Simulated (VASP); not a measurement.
# WS2 (R3m) in VASP: notebook

WS2 is run at these levels: PBEsol; tasks: relaxation of cell and atoms.

Everything below comes from runs of VASP 6.6.1. Logs are shortened: lines on timing, memory, paths and dates and some standing lists are left out, and cuts for length are marked.

## (1) The cell of the first run

Symmetry: R3m, No. 160, trigonal system. Conventional cell: a = 3.158 Å, b = 3.158 Å, c = 18.490 Å, α = 90.00°, β = 90.00°, γ = 120.00°. W (site symmetry 3m) has 6 S at 2.39 to 2.42 Å and 6 W at 3.16 Å within 3.2 Å. Within 3.2 Å of S (site symmetry 3m) lie 3 W at 2.42 Å and 7 S at 3.13 to 3.16 Å. S (site symmetry 3m) has 3 W at 2.39 Å and 7 S at 3.13 to 3.16 Å within 3.2 Å.

## (2) Relaxation of cell and atoms, PBEsol

Input file INCAR:

```
SYSTEM = WS2
PREC     = Accurate       ! precision mode
ENCUT    = 600            ! plane-wave cutoff, eV
EDIFF    = 1E-6           ! SCF threshold, eV
ISMEAR   = -1             ! smearing method
SIGMA    = 0.05           ! smearing width, eV
LREAL    = .False.        ! projectors in reciprocal space
LASPH    = .True.         ! aspherical terms in the spheres
NELM     = 80             ! most SCF steps
ALGO     = Normal         ! electronic algorithm
ISIF     = 3              ! what is computed and relaxed
LWAVE    = .False.        ! write WAVECAR
LCHARG   = .False.        ! write CHGCAR
GGA      = PS             ! functional
IBRION   = 2              ! ionic algorithm
NSW      = 80             ! ionic steps
EDIFFG   = -0.02          ! ionic threshold
```

Input file KPOINTS:

```
regular mesh
0
Gamma
  10 10 10
  0 0 0
```

Input file POSCAR:

```
WS2
1.0
    1.5790000000      0.9116360751      6.1633333333
   -1.5790000000      0.9116360751      6.1633333333
    0.0000000000     -1.8232721501      6.1633333333
W S
1 2
Direct
    0.0000000000      0.0000000000      0.0000000000
    0.5810000000      0.5810000000      0.5810000000
    0.7503000000      0.7503000000      0.7503000000
```

Potentials or basis: VASP PAW PBE potentials, release 64 (W_sv, S).

The run is started by

```
cat potpaw_PBE.64/W_sv/POTCAR potpaw_PBE.64/S/POTCAR > POTCAR
mpirun -np 1 vasp_std > vasp.out
```

OUTCAR:

```text
SYSTEM = WS2
   PREC = Accurate
   ENCUT = 600
   EDIFF = 1E-6
   ISMEAR = -1
   LREAL = .False.
   LASPH = .True.
   NELM = 80
   ISIF = 3
   GGA = PS
   IBRION = 2
   NSW = 80
   EDIFFG = -0.02

 ion  position               nearest neighbor table
   1  0.000  0.000  0.000-   3 2.39   3 2.39   3 2.39   2 2.42   2 2.42   2 2.42
   2  0.581  0.581  0.581-   1 2.42   1 2.42   1 2.42
   3  0.750  0.750  0.750-   1 2.39   1 2.39   1 2.39

  LATTYP: Found a trigonal (rhomboedric) cell.
 ALAT       =     6.4273633094
 COS(alpha) =     0.8792940837

  Lattice vectors:

 A1 = (   1.5790000000,   0.9116360751,   6.1633333333)
 A2 = (  -1.5790000000,   0.9116360751,   6.1633333333)
 A3 = (   0.0000000000,  -1.8232721501,   6.1633333333)

Analysis of symmetry for initial positions (statically):
=====================================================================
 Subroutine PRICEL returns:
 Original cell was already a primitive cell.

 Routine SETGRP: Setting up the symmetry group for a
 trigonal (rhombohedral) supercell.

 Subroutine GETGRP returns: Found  6 space group operations
 (whereof  6 operations were pure point group operations)
 out of a pool of 12 trial point group operations.

The static configuration has the point symmetry C_3v.

Analysis of symmetry for dynamics (positions and initial velocities):
=====================================================================
 Subroutine PRICEL returns:
 Original cell was already a primitive cell.

 Routine SETGRP: Setting up the symmetry group for a
 trigonal (rhombohedral) supercell.

 Subroutine GETGRP returns: Found  6 space group operations
 (whereof  6 operations were pure point group operations)
 out of a pool of 12 trial point group operations.

The dynamic configuration has the point symmetry C_3v.

 Subroutine INISYM returns: Found  6 space group operations
 (whereof  6 operations are pure point group operations),
 and found     1 'primitive' translations

----------------------------------------------------------------------------------------

                                     Primitive cell

  volume of cell :      53.2317

  direct lattice vectors                    reciprocal lattice vectors
     1.579000000  0.911636075  6.163333333     0.316656111  0.182821491  0.054083288
    -1.579000000  0.911636075  6.163333333    -0.316656111  0.182821491  0.054083288
     0.000000000 -1.823272150  6.163333333     0.000000000 -0.365642982  0.054083288

  length of vectors
     6.427363309  6.427363309  6.427363309     0.369621147  0.369621147  0.369621147

  position of ions in fractional coordinates (direct lattice)
     0.000000000  0.000000000  0.000000000
     0.581000000  0.581000000  0.581000000
     0.750300000  0.750300000  0.750300000

  ion indices of the primitive-cell ions
   primitive index   ion index
                 1           1
                 2           2
                 3           3

----------------------------------------------------------------------------------------

 KPOINTS: regular mesh

Automatic generation of k-mesh.
 Grid dimensions read from file:
 generate k-points for:   10   10   10

 Generating k-lattice:

  Cartesian coordinates                     Fractional coordinates (reciprocal lattice)
     0.031665611  0.018282149  0.005408329     0.100000000  0.000000000  0.000000000
    -0.031665611  0.018282149  0.005408329     0.000000000  0.100000000  0.000000000
     0.000000000 -0.036564298  0.005408329     0.000000000  0.000000000  0.100000000

  Length of vectors
     0.036962115  0.036962115  0.036962115

  Shift w.r.t. Gamma in fractional coordinates (k-lattice)
     0.000000000  0.000000000  0.000000000

 Subroutine IBZKPT returns following result:
 ===========================================

 Found    116 irreducible k-points:

 Following reciprocal coordinates:
            Coordinates               Weight
  0.000000  0.000000  0.000000      1.000000
  0.100000 -0.000000  0.000000      6.000000
  0.200000 -0.000000  0.000000      6.000000
  0.300000  0.000000  0.000000      6.000000
  0.400000  0.000000 -0.000000      6.000000
  0.500000  0.000000  0.000000      3.000000
[... 16 lines left out ...]
  0.300000  0.300000  0.000000      6.000000
  0.400000  0.300000 -0.000000     12.000000
 [... further k-points ...]
   k-points           NKPTS =    116   k-points in BZ     NKDIM =    116   number of bands    NBANDS=     17
   number of dos      NEDOS =    301   number of ions     NIONS =      3
   total plane-waves  NPLWV = 157464
   dimension x,y,z NGX =    54 NGY =   54 NGZ =   54
   dimension x,y,z NGXF=   108 NGYF=  108 NGZF=  108
   ions per type =               1   2
   NGX,Y,Z   is equivalent  to a cutoff of  13.97, 13.97, 13.97 a.u.
   NGXF,Y,Z  is equivalent  to a cutoff of  27.93, 27.93, 27.93 a.u.
 SYSTEM =  WS2
   PREC   = accura    normal or accurate (medium, high low for compatibility)
   ISTART =      0    job   : 0-new  1-cont  2-samecut
   ICHARG =      2    charge: 1-file 2-atom 10-const
   ISPIN  =      1    spin polarized calculation?
   LNONCOLLINEAR =      F non collinear calculations
   LSORBIT =      F    spin-orbit coupling
   LASPH  =      T    aspherical Exc in radial PAW
   ENCUT  =  600.0 eV  44.10 Ry    6.64 a.u.  12.84 12.84 12.84*2*pi/ulx,y,z
   NELM   =     80;   NELMIN=  2; NELMDL= -5     # of ELM steps
   EDIFF  = 0.1E-05   stopping-criterion for ELM
   LREAL  =      F    real-space projection
   EDIFFG = -.2E-01   stopping-criterion for IOM
   NSW    =     80    number of steps for IOM
   IBRION =      2    ionic relax: 0-MD 1-quasi-New 2-CG
   NFREE  =      1    steps in history (QN), initial steepest desc. (CG)
   ISIF   =      3    stress and relaxation
   ISYM   =      2    0-nonsym 1-usesym 2-fastsym
   POTIM  = 0.5000    time-step for ionic-motion
   TEBEG  =    0.0;   TEEND  =   0.0 temperature during run
   PSTRESS=    0.0 pullay stress
   NELECT =      26.0000    total number of electrons
   NUPDOWN=      -1.0000    fix difference up-down
   EMIN   =  10.00;   EMAX   =-10.00  energy-range for DOS
   EFERMI =   0.00;   METHOD = LEGACY
   ISMEAR =    -1;   SIGMA  =   0.05  broadening in eV -4-tet -1-fermi 0-gaus
   EFERMI_NEDOS =   21; number of points for ismear=-14 and -15
   IALGO  =     38    algorithm
   IMIX   =      4    mixing-type and parameters
     AMIX     =   0.40;   BMIX     =  1.00
     AMIX_MAG =   1.60;   BMIX_MAG =  1.00
  volume/ion in A,a.u.               =      17.74       119.74
  Fermi-wavevector in a.u.,A,eV,Ry     =   1.289266  2.436359 22.615687  1.662206
  Thomas-Fermi vector in A             =   2.421169
   LORBIT       =      0    0 simple, 1 ext, 2 COOP (PROOUT), +10 PAW based schemes
   GGA     = PS    functional components
   LHFCALC =     F    Hartree Fock is set to
   AEXX    =    0.0000 exact exchange contribution
   IVDW    =     0    specifies the selected vdW correction
   LEPSILON=     F    determine dielectric tensor
   LRPA    =     F    only Hartree local field effects (RPA)
 conjugate gradient relaxation of ions
 non-spin polarized calculation
  energy-cutoff  :      600.00
  volume of cell :       53.23
 maximum number of plane-waves:      1800
 NGX is ok and might be reduce to    54
   NGX = 25   NGY = 25   NGZ = 25

--------------------------------------- Ionic step        1  -------------------------------------------

 number of electron      25.9999999 magnetization

 Free energy of the ion-electron system (eV)
  ---------------------------------------------------
  ext. energy  EPLUGINS =         0.00000000
  ---------------------------------------------------
  free energy    TOTEN  =       -25.26426969 eV

  energy without entropy =      -25.26426931  energy(sigma->0) =      -25.26426950

------------------------ aborting loop because EDIFF is reached ----------------------------------------

  FORCE on cell =-STRESS in cart. coord.  units (eV):
  Direction    XX          YY          ZZ          XY          YZ          ZX
  --------------------------------------------------------------------------------------
  -------------------------------------------------------------------------------------
  Total       -0.2743175     -0.2743175      0.0818045      0.0000000      0.0000000      0.0000000
  in kB       -8.2564544     -8.2564544      2.4621655      0.0000000      0.0000000      0.0000000
  external PRESSURE =      -4.6835811 kB  Pullay stress =       0.0000000 kB
[... 92 lines left out ...]
  FREE ENERGIE OF THE ION-ELECTRON SYSTEM (eV)
  ---------------------------------------------------
  free  energy   TOTEN  =       -25.2706045757 eV

  energy  without entropy=      -25.2706042439  energy(sigma->0) =      -25.27060441

[... ionic steps 4 to 12 ...]

--------------------------------------- Ionic step       13  -------------------------------------------

 number of electron      26.0000000 magnetization

------------------------ aborting loop because EDIFF is reached ----------------------------------------

  FORCE on cell =-STRESS in cart. coord.  units (eV):
  Direction    XX          YY          ZZ          XY          YZ          ZX
  --------------------------------------------------------------------------------------
  -------------------------------------------------------------------------------------
  Total       -0.0067429     -0.0067429     -0.1032745      0.0000000     -0.0000000     -0.0000000
  in kB       -0.1977833     -0.1977833     -3.0292792      0.0000000     -0.0000000     -0.0000000
  external PRESSURE =      -1.1416153 kB  Pullay stress =       0.0000000 kB
[... 59 lines left out ...]
  energy  without entropy=      -25.2742643537  energy(sigma->0) =      -25.27426439

--------------------------------------- Ionic step       15  -------------------------------------------

 number of electron      26.0000000 magnetization

 Free energy of the ion-electron system (eV)
  ---------------------------------------------------
  ext. energy  EPLUGINS =         0.00000000
  ---------------------------------------------------
  free energy    TOTEN  =       -25.27431486 eV

  energy without entropy =      -25.27431479  energy(sigma->0) =      -25.27431482

 E-fermi :   7.4827     XC(G=0): -10.9163

 val. band max:        6.9285818286   @ k =   0.5000   0.5000   0.5000
 cond. band min:       8.1441893550   @ k =  -0.2000   0.2000   0.0000
 fundamental gap:      1.2156075264
 Fermi energy:         7.4826780896

 k-point     1 :       0.0000    0.0000    0.0000
  band No.  band energies     occupation
      1     -67.4995      2.00000
      2     -31.7769      2.00000
      3     -31.5833      2.00000
      4     -31.5833      2.00000
      5      -8.5605      2.00000
      6      -6.6485      2.00000
[... 9 lines left out ...]
     16       9.6078      0.00000
     17       9.6078      0.00000
[... 443 lines left out ...]
      1     -67.4832      2.00000
      2     -31.8807      2.00000
      3     -31.7187      2.00000
      4     -31.6728      2.00000
      5      -6.7344      2.00000
      6      -6.1499      2.00000
[... 9 lines left out ...]
     16      10.2039      0.00000
     17      11.1561      0.00000

 [... further k-points ...]

------------------------ aborting loop because EDIFF is reached ----------------------------------------

  FORCE on cell =-STRESS in cart. coord.  units (eV):
  Direction    XX          YY          ZZ          XY          YZ          ZX
  --------------------------------------------------------------------------------------
  -------------------------------------------------------------------------------------
  Total        0.0119940      0.0119940      0.0076046      0.0000000      0.0000000      0.0000000
  in kB        0.3518798      0.3518798      0.2231050      0.0000000      0.0000000      0.0000000
  external PRESSURE =       0.3089549 kB  Pullay stress =       0.0000000 kB
[... 18 lines left out ...]
  FREE ENERGIE OF THE ION-ELECTRON SYSTEM (eV)
  ---------------------------------------------------
  free  energy   TOTEN  =       -25.2743148626 eV

  energy  without entropy=      -25.2743147852  energy(sigma->0) =      -25.27431482

 reached required accuracy - stopping structural energy minimisation
```

Wall time 41 min (1 thread of Intel Xeon 6975P-C (Granite Rapids), shared host); peak memory 0.52 GiB.

What came out:

- Free energy: -25.2743 eV
- Relaxed volume: 18.20 Å³/atom
- Relaxed cell: a = 6.618 Å, b = 6.618 Å, c = 6.618 Å, α = 27.52°, β = 27.52°, γ = 27.52°
- Space group after relaxing (to 0.1 Å): R3m (No. 160)
- Energy gained by relaxing: 3.3 meV/atom
- Ionic steps: 15
- Pressure after relaxing: 0.0 GPa
- Largest force after relaxing: 0.015 eV/Å
- Band gap on the k mesh: 1.22 eV (least direct gap 2.27 eV)

Forces in eV/Å, atoms in the order of the input:
```
W    0.000  0.000  0.015
S    0.000  0.000 -0.008
S    0.000  0.000 -0.007
```

Step by step:
```csv
step,energy change (eV),largest force (eV/Å),pressure (GPa),volume (Å³)
1,0.0000,0.6016,-0.47,53.23
2,0.0046,0.8369,1.05,52.83
3,-0.0063,0.0181,0.15,53.06
4,-0.0068,0.0967,-0.16,53.16
5,-0.0068,0.1046,-0.20,53.17
6,-0.0071,0.0807,-0.01,53.16
7,-0.0073,0.0609,0.45,53.14
8,-0.0075,0.0588,0.43,53.20
9,-0.0081,0.0572,0.40,53.38
10,-0.0090,0.0508,0.36,53.74
11,-0.0097,0.0541,0.33,54.47
12,-0.0098,0.0889,-0.46,54.75
13,-0.0100,0.0389,-0.11,54.62
14,-0.0100,0.0380,0.14,54.60
15,-0.0100,0.0145,0.03,54.61
```

Final structure:
```
W S
1.0
     1.57402    0.90876    6.36311
    -1.57402    0.90876    6.36311
     0.00000   -1.81752    6.36311
W S
1 2
Cartesian
  0.0000 0.0000 19.0762
  0.0000 0.0000 11.1459
  0.0000 0.0000 14.2808
```

Levels at points of the mesh, in eV from the valence-band top:
```tsv
k point	band 9	band 10	band 11	band 12	band 13	band 14	band 15	band 16	band 17
(0.00, 0.00, 0.00)	-3.37	-2.10	-2.10	-1.66	-1.12	2.42	2.42	2.68	2.68
(0.50, 0.00, 0.00)	-5.17	-3.99	-2.50	-1.65	-1.58	2.49	2.77	3.75	4.13
(0.50, 0.50, 0.00)	-4.92	-3.93	-2.98	-1.79	-1.43	2.46	2.92	3.35	4.50
(0.50, 0.50, 0.50)	-3.38	-3.38	-2.08	-2.08	0.00	2.48	2.48	2.59	2.59
```

Caveat: the PAW data sets were made with another functional, which shifts forces and pressure a little; spin-orbit coupling is left out, which moves the levels of the heavy elements.

(Part 1 of 2 ends here.)
